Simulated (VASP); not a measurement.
# NaC64 (a cell with a defect) in VASP: single point with PBEsol

Aim: the single point of NaC64 (a cell with a defect) with PBEsol.

Everything below comes from runs of VASP 6.6.1. Logs are shortened: lines on timing, memory, paths and dates and some standing lists are left out, and cuts for length are marked.

### Step 1. The cell of the first run

The cell holds a defect, 65 atoms: a = 7.108 Å, b = 7.108 Å, c = 7.108 Å, α = 90.00°, β = 90.00°, γ = 90.00°.

### Step 2. Single point, PBEsol

Input file INCAR:

```
ALGO = Normal
EDIFF = 1E-6
ENCUT = 520
GGA = PS
GGA_COMPAT = F
ISIF = 2
ISMEAR = -1
ISYM = 0
LASPH = T
LCHARG = F
LREAL = Auto
LWAVE = F
NBANDS = 170
NELECT = 262.0
NELM = 120
PREC = Accurate
SIGMA = 0.05
```

Input file KPOINTS:

```
Automatic mesh
0
Gamma
  1 1 1
  0.25 0.25 0.25
```

Input file POSCAR:

```
NaC64
1.0
    7.1076060000      0.0000000000      0.0000000000
    0.0000000000      7.1076060000      0.0000000000
    0.0000000000      0.0000000000      7.1076060000
C Na
64 1
Direct
    0.9999400000      0.9991410000      0.9998040000
    0.9979680000      0.9971680000      0.5001620000
    0.9979680000      0.4994890000      0.9978340000
    0.9962280000      0.5004390000      0.5011120000
    0.5002940000      0.9971640000      0.9978340000
    0.5012400000      0.9954290000      0.5011100000
    0.5012360000      0.5004340000      0.9961000000
    0.5153200000      0.5145050000      0.5151740000
    0.1252160000      0.1244220000      0.1250840000
    0.1187990000      0.1180120000      0.6316310000
    0.1187990000      0.6309740000      0.1186700000
    0.1254950000      0.6242090000      0.6248710000
    0.6317620000      0.1180090000      0.1186650000
    0.6250020000      0.1246990000      0.6248720000
    0.6249970000      0.6242030000      0.1253640000
    0.6320220000      0.6312290000      0.6318900000
    0.2484700000      0.2476640000      0.9960800000
    0.2353000000      0.2344810000      0.5138740000
    0.2495440000      0.7511510000      0.9978960000
    0.2486810000      0.7530940000      0.5011740000
    0.7519530000      0.2487400000      0.9978930000
    0.7538920000      0.2478750000      0.5011750000
    0.7499180000      0.7491190000      0.9999550000
    0.7521800000      0.7513860000      0.5003540000
    0.3748140000      0.3740210000      0.1081380000
    0.3756370000      0.3748370000      0.6422990000
    0.3752310000      0.8743750000      0.1229970000
    0.3752820000      0.8745630000      0.6271950000
    0.8751650000      0.3744300000      0.1229950000
    0.8753590000      0.3744860000      0.6271960000
    0.8752170000      0.8744320000      0.1252330000
    0.8752980000      0.8745070000      0.6251180000
    0.2484650000      0.9953990000      0.2483350000
    0.2495520000      0.9972300000      0.7518130000
    0.2353060000      0.5132280000      0.2351820000
    0.2486760000      0.5005030000      0.7537640000
    0.7519480000      0.9972290000      0.2494170000
    0.7499220000      0.9992820000      0.7497920000
    0.7538960000      0.5005000000      0.2485520000
    0.7521860000      0.4996760000      0.7520550000
    0.3748090000      0.1074570000      0.3746880000
    0.3752260000      0.1223370000      0.8750350000
    0.3756180000      0.6416190000      0.3754880000
    0.3752750000      0.6265340000      0.8752260000
    0.8751720000      0.1223340000      0.3750990000
    0.8752210000      0.1245780000      0.8750820000
    0.8753510000      0.6265380000      0.3751450000
    0.8752980000      0.6244610000      0.8751670000
    0.9962050000      0.2476650000      0.2483380000
    0.9980360000      0.2487440000      0.7518140000
    0.9980220000      0.7511530000      0.2494140000
    0.0000830000      0.7491240000      0.7497900000
    0.5140220000      0.2345240000      0.2351680000
    0.5013020000      0.2478790000      0.7537670000
    0.5013000000      0.7530900000      0.2485510000
    0.5004820000      0.7513800000      0.7520560000
    0.1082550000      0.3740260000      0.3746730000
    0.1231330000      0.3744340000      0.8750360000
    0.1231260000      0.8743760000      0.3750960000
    0.1253700000      0.8744310000      0.8750830000
    0.6424170000      0.3748300000      0.3755010000
    0.6273290000      0.3744840000      0.8752250000
    0.6273280000      0.8745560000      0.3751440000
    0.6252500000      0.8745040000      0.8751660000
    0.3755420000      0.3747340000      0.3754480000
```

Potentials or basis: VASP PAW PBE potentials, release 64 (C, Na_pv).

Launch:

```console
> cat potpaw_PBE.64/C/POTCAR potpaw_PBE.64/Na_pv/POTCAR > POTCAR
> mpirun -np 1 vasp_std > vasp.out
```

OUTCAR:

```text
EDIFF = 1E-6
   ENCUT = 520
   GGA = PS
   ISIF = 2
   ISMEAR = -1
   ISYM = 0
   LASPH = T
   LREAL = Auto
   NELECT = 262.0
   NELM = 120
   PREC = Accurate

 ion  position               nearest neighbor table
   1  1.000  0.999  1.000-  31 1.54  60 1.54  46 1.54   9 1.54
   2  0.998  0.997  0.500-  32 1.52  59 1.53  45 1.53  10 1.53
   3  0.998  0.499  0.998-  48 1.52  58 1.53  29 1.53  11 1.53
   4  0.996  0.500  0.501-  57 1.50  30 1.53  47 1.53  12 1.55
   5  0.500  0.997  0.998-  64 1.52  27 1.53  42 1.53  13 1.53
   6  0.501  0.995  0.501-  41 1.50  28 1.53  63 1.53  14 1.55
   7  0.501  0.500  0.996-  25 1.50  62 1.53  44 1.53  15 1.55
   8  0.515  0.515  0.515-  16 1.44  61 1.67  26 1.67  43 1.67  65 1.72
   9  0.125  0.124  0.125-  17 1.54  49 1.54  33 1.54   1 1.54
  10  0.119  0.118  0.632-  18 1.44  50 1.53  34 1.53   2 1.53
  11  0.119  0.631  0.119-  35 1.44  19 1.53  51 1.53   3 1.53
  12  0.125  0.624  0.625-  52 1.54  20 1.54  36 1.54   4 1.55
  13  0.632  0.118  0.119-  53 1.44  21 1.53  37 1.53   5 1.53
  14  0.625  0.125  0.625-  38 1.54  22 1.54  54 1.54   6 1.55
  15  0.625  0.624  0.125-  23 1.54  55 1.54  39 1.54   7 1.55
  16  0.632  0.631  0.632-   8 1.44  24 1.53  56 1.53  40 1.53
  17  0.248  0.248  0.996-  25 1.50  42 1.53  58 1.53   9 1.54
  18  0.235  0.234  0.514-  10 1.44  41 1.67  57 1.67  26 1.68  65 1.72
  19  0.250  0.751  0.998-  60 1.52  11 1.53  44 1.53  27 1.53
  20  0.249  0.753  0.501-  43 1.50  59 1.53  28 1.54  12 1.54
  21  0.752  0.249  0.998-  46 1.52  13 1.53  62 1.53  29 1.53
  22  0.754  0.248  0.501-  61 1.50  45 1.53  30 1.54  14 1.54
[... 24 lines left out ...]
  47  0.875  0.627  0.375-   4 1.53  51 1.53  24 1.53  39 1.54
  48  0.875  0.624  0.875-   3 1.52  40 1.52  52 1.54  23 1.54
  49  0.996  0.248  0.248-  57 1.50  45 1.53  29 1.53   9 1.54
  50  0.998  0.249  0.752-  46 1.52  10 1.53  30 1.53  58 1.53
  51  0.998  0.751  0.249-  31 1.52  11 1.53  47 1.53  59 1.53
  52  0.000  0.749  0.750-  48 1.54  32 1.54  12 1.54  60 1.54
  53  0.514  0.235  0.235-  13 1.44  25 1.67  41 1.67  61 1.68  65 1.72
  54  0.501  0.248  0.754-  26 1.50  42 1.53  62 1.54  14 1.54
  55  0.501  0.753  0.249-  43 1.50  27 1.53  63 1.54  15 1.54
  56  0.500  0.751  0.752-  64 1.52  16 1.53  44 1.53  28 1.53
  57  0.108  0.374  0.375-  49 1.50   4 1.50  35 1.67  18 1.67  65 1.90
  58  0.123  0.374  0.875-  36 1.53   3 1.53  17 1.53  50 1.53
  59  0.123  0.874  0.375-  20 1.53   2 1.53  33 1.53  51 1.53
  60  0.125  0.874  0.875-  34 1.52  19 1.52   1 1.54  52 1.54
  61  0.642  0.375  0.376-  39 1.50  22 1.50   8 1.67  53 1.68  65 1.90
  62  0.627  0.374  0.875-   7 1.53  21 1.53  40 1.53  54 1.54
  63  0.627  0.875  0.375-   6 1.53  37 1.53  24 1.53  55 1.54
  64  0.625  0.875  0.875-   5 1.52  56 1.52  38 1.54  23 1.54
  65  0.376  0.375  0.375-  18 1.72  53 1.72  35 1.72   8 1.72  26 1.90  61 1.90  43 1.90  41 1.90
                            57 1.90  25 1.90

IMPORTANT INFORMATION: All symmetrisations will be switched off!
NOSYMM: (Re-)initialisation of all symmetry stuff for point group C_1.

----------------------------------------------------------------------------------------

                                     Primitive cell

  volume of cell :     359.0625

  direct lattice vectors                    reciprocal lattice vectors
     7.107606000  0.000000000  0.000000000     0.140694349  0.000000000  0.000000000
     0.000000000  7.107606000  0.000000000     0.000000000  0.140694349  0.000000000
     0.000000000  0.000000000  7.107606000     0.000000000  0.000000000  0.140694349

  length of vectors
     7.107606000  7.107606000  7.107606000     0.140694349  0.140694349  0.140694349

  position of ions in fractional coordinates (direct lattice)
     0.999940000  0.999141000  0.999804000
     0.997968000  0.997168000  0.500162000
     0.997968000  0.499489000  0.997834000
     0.996228000  0.500439000  0.501112000
     0.500294000  0.997164000  0.997834000
     0.501240000  0.995429000  0.501110000
[... 57 lines left out ...]
     0.625250000  0.874504000  0.875166000
     0.375542000  0.374734000  0.375448000

  ion indices of the primitive-cell ions
   primitive index   ion index
                 1           1
                 2           2
                 3           3
                 4           4
                 5           5
                 6           6
[... 57 lines left out ...]
                64          64
                65          65

----------------------------------------------------------------------------------------

 KPOINTS: Automatic mesh

Automatic generation of k-mesh.
 Grid dimensions read from file:
 generate k-points for:    1    1    1

 Generating k-lattice:

  Cartesian coordinates                     Fractional coordinates (reciprocal lattice)
     0.140694349  0.000000000  0.000000000     1.000000000  0.000000000  0.000000000
     0.000000000  0.140694349  0.000000000     0.000000000  1.000000000  0.000000000
     0.000000000  0.000000000  0.140694349     0.000000000  0.000000000  1.000000000

  Length of vectors
     0.140694349  0.140694349  0.140694349

  Shift w.r.t. Gamma in fractional coordinates (k-lattice)
     0.250000000  0.250000000  0.250000000

 Subroutine IBZKPT returns following result:
 ===========================================

 Found      4 irreducible k-points:

 Following reciprocal coordinates:
            Coordinates               Weight
  0.250000  0.250000  0.250000      2.000000
 -0.250000  0.250000  0.250000      2.000000
 -0.250000 -0.250000  0.250000      2.000000
  0.250000 -0.250000  0.250000      2.000000
   k-points           NKPTS =      4   k-points in BZ     NKDIM =      4   number of bands    NBANDS=    170
   number of dos      NEDOS =    301   number of ions     NIONS =     65
   total plane-waves  NPLWV = 157464
   dimension x,y,z NGX =    54 NGY =   54 NGZ =   54
   dimension x,y,z NGXF=   108 NGYF=  108 NGZF=  108
   ions per type =              64   1
   NGX,Y,Z   is equivalent  to a cutoff of  12.63, 12.63, 12.63 a.u.
   NGXF,Y,Z  is equivalent  to a cutoff of  25.26, 25.26, 25.26 a.u.
 SYSTEM =  unknown system
   PREC   = accura    normal or accurate (medium, high low for compatibility)
   ISTART =      0    job   : 0-new  1-cont  2-samecut
   ICHARG =      2    charge: 1-file 2-atom 10-const
   ISPIN  =      1    spin polarized calculation?
   LNONCOLLINEAR =      F non collinear calculations
   LSORBIT =      F    spin-orbit coupling
   LASPH  =      T    aspherical Exc in radial PAW
   ENCUT  =  520.0 eV  38.22 Ry    6.18 a.u.  13.22 13.22 13.22*2*pi/ulx,y,z
   NELM   =    120;   NELMIN=  2; NELMDL= -5     # of ELM steps
   EDIFF  = 0.1E-05   stopping-criterion for ELM
   LREAL  =      T    real-space projection
   EDIFFG = 0.1E-04   stopping-criterion for IOM
   NSW    =      0    number of steps for IOM
   IBRION =     -1    ionic relax: 0-MD 1-quasi-New 2-CG
   NFREE  =      0    steps in history (QN), initial steepest desc. (CG)
   ISIF   =      2    stress and relaxation
   ISYM   =      0    0-nonsym 1-usesym 2-fastsym
   POTIM  = 0.5000    time-step for ionic-motion
   TEBEG  =    0.0;   TEEND  =   0.0 temperature during run
   PSTRESS=    0.0 pullay stress
   NELECT =     262.0000    total number of electrons
   NUPDOWN=      -1.0000    fix difference up-down
   EMIN   =  10.00;   EMAX   =-10.00  energy-range for DOS
   EFERMI =   0.00;   METHOD = LEGACY
   ISMEAR =    -1;   SIGMA  =   0.05  broadening in eV -4-tet -1-fermi 0-gaus
   EFERMI_NEDOS =   21; number of points for ismear=-14 and -15
   IALGO  =     38    algorithm
   IMIX   =      4    mixing-type and parameters
     AMIX     =   0.40;   BMIX     =  1.00
     AMIX_MAG =   1.60;   BMIX_MAG =  1.00
  volume/ion in A,a.u.               =       5.52        37.28
  Fermi-wavevector in a.u.,A,eV,Ry     =   1.473845  2.785164 29.554849  2.172220
  Thomas-Fermi vector in A             =   2.588689
   LORBIT       =      0    0 simple, 1 ext, 2 COOP (PROOUT), +10 PAW based schemes
   GGA     = PS    functional components
   LHFCALC =     F    Hartree Fock is set to
   AEXX    =    0.0000 exact exchange contribution
   IVDW    =     0    specifies the selected vdW correction
   LEPSILON=     F    determine dielectric tensor
   LRPA    =     F    only Hartree local field effects (RPA)
 non-spin polarized calculation
  energy-cutoff  :      520.00
  volume of cell :      359.06
 maximum number of plane-waves:      9651
 NGX is ok and might be reduce to    54

 number of electron     262.0000008 magnetization

 Free energy of the ion-electron system (eV)
  ---------------------------------------------------
  ext. energy  EPLUGINS =         0.00000000
  ---------------------------------------------------
  free energy    TOTEN  =      -612.27970108 eV

  energy without entropy =     -612.27970108  energy(sigma->0) =     -612.27970108

 E-fermi :  10.7143     XC(G=0): -13.5635

 val. band max:        9.4513299616   @ k =  -0.2500  -0.2500   0.2500
 cond. band min:      14.3833088498   @ k =   0.2500  -0.2500   0.2500
 fundamental gap:      4.9319788882
 Fermi energy:        10.7142900403

 k-point     1 :       0.2500    0.2500    0.2500
  band No.  band energies     occupation
      1     -14.6635      2.00000
      2     -14.6498      2.00000
      3     -14.6493      2.00000
      4     -11.1902      2.00000
      5     -10.0773      2.00000
      6     -10.0772      2.00000
[... 573 lines left out ...]
    142      16.0103      0.00000
    143      16.3292      0.00000
 [bands above 143 left out]

------------------------ aborting loop because EDIFF is reached ----------------------------------------

  FORCE on cell =-STRESS in cart. coord.  units (eV):
  Direction    XX          YY          ZZ          XY          YZ          ZX
  --------------------------------------------------------------------------------------
  -------------------------------------------------------------------------------------
  Total       27.2112971     27.1911541     27.2118984      0.0064173     -0.0113406      0.0262592
  in kB      121.4198775    121.3299974    121.4225607      0.0286348     -0.0506032      0.1171717
  external PRESSURE =     121.3908119 kB  Pullay stress =       0.0000000 kB

 VOLUME and BASIS-vectors are now :
 -----------------------------------------------------------------------------
  energy-cutoff  :      520.00
  volume of cell :      359.06
      direct lattice vectors                 reciprocal lattice vectors
     7.107606000  0.000000000  0.000000000     0.140694349  0.000000000  0.000000000
     0.000000000  7.107606000  0.000000000     0.000000000  0.140694349  0.000000000
     0.000000000  0.000000000  7.107606000     0.000000000  0.000000000  0.140694349

 POSITION                                       TOTAL-FORCE (eV/Angst)
 -----------------------------------------------------------------------------------
      7.10718      7.10150      7.10621         0.067752      0.077268      0.068530
      7.09316      7.08748      3.55495         0.067462      0.070172      0.113688
      7.09316      3.55017      7.09221         0.071146      0.109405      0.072615
      7.08080      3.55692      3.56171         0.087763      0.062246      0.061514
      3.55589      7.08745      7.09221         0.112381      0.071871      0.067223
      3.56262      7.07512      3.56169         0.064172      0.090182      0.063996
[... 57 lines left out ...]
      4.44403      6.21563      6.22034        -0.080689     -0.065872     -0.063039
      2.66920      2.66346      2.66854         0.042176      0.046199      0.034664
 -----------------------------------------------------------------------------------
    total drift:                               -0.052336      0.005817     -0.041743

  FREE ENERGIE OF THE ION-ELECTRON SYSTEM (eV)
  ---------------------------------------------------
  free  energy   TOTEN  =      -612.2797010842 eV

  energy  without entropy=     -612.2797010842  energy(sigma->0) =     -612.27970108
```

It took 7.6 min on 1 thread of Intel Xeon 8481C, shared host; peak memory 0.47 GiB.

What came out:

| Quantity | Value |
| --- | --- |
| Free energy | -612.2797 eV |
| Largest force | 0.176 eV/Å |

Forces in eV/Å, atoms in the order of the input:
```
C    0.068  0.077  0.069
C    0.067  0.070  0.114
C    0.071  0.109  0.073
C    0.088  0.062  0.062
C    0.112  0.072  0.067
C    0.064  0.090  0.064
C    0.065  0.062  0.088
C   -0.018 -0.009 -0.015
C   -0.056 -0.056 -0.054
C   -0.093 -0.098 -0.112
C   -0.090 -0.122 -0.089
C   -0.069 -0.067 -0.065
C   -0.112 -0.095 -0.092
C   -0.070 -0.066 -0.065
C   -0.065 -0.066 -0.068
C   -0.010 -0.012 -0.010
C    0.059  0.063  0.006
C   -0.042 -0.038  0.161
C    0.089  0.077  0.065
C    0.065  0.056  0.100
C    0.076  0.092  0.064
C    0.057  0.074  0.102
C    0.072  0.070  0.073
C    0.056  0.059  0.059
C    0.006  0.008 -0.099
C   -0.078 -0.076  0.000
C   -0.082 -0.046 -0.066
C   -0.079 -0.078 -0.067
C   -0.044 -0.081 -0.064
C   -0.079 -0.079 -0.067
C   -0.076 -0.077 -0.093
C   -0.063 -0.064 -0.082
C    0.062  0.005  0.061
C    0.092  0.061  0.080
C   -0.039  0.160 -0.041
C    0.071  0.104  0.054
C    0.079  0.061  0.091
C    0.071  0.080  0.068
C    0.053  0.106  0.068
C    0.054  0.062  0.052
C    0.008 -0.102  0.008
C   -0.082 -0.066 -0.041
C   -0.075  0.002 -0.073
C   -0.078 -0.065 -0.077
C   -0.046 -0.066 -0.080
C   -0.068 -0.099 -0.068
C   -0.079 -0.066 -0.076
C   -0.056 -0.089 -0.055
C    0.007  0.062  0.058
C    0.064  0.092  0.076
C    0.066  0.078  0.088
C    0.074  0.069  0.070
C    0.158 -0.045 -0.039
C    0.105  0.074  0.054
C    0.102  0.057  0.065
C    0.061  0.060  0.052
C   -0.100  0.006  0.008
C   -0.066 -0.082 -0.044
C   -0.065 -0.046 -0.082
C   -0.092 -0.077 -0.076
C    0.001 -0.074 -0.079
C   -0.068 -0.079 -0.077
C   -0.068 -0.076 -0.076
C   -0.081 -0.066 -0.063
Na   0.042  0.046  0.035
```

Caveat: the cell carries a net charge on a neutralising background, which shifts energy and pressure; the cell is charged against a uniform background, so pressure and absolute levels hang on convention; the PAW data sets were made with another functional, which shifts forces and pressure a little.
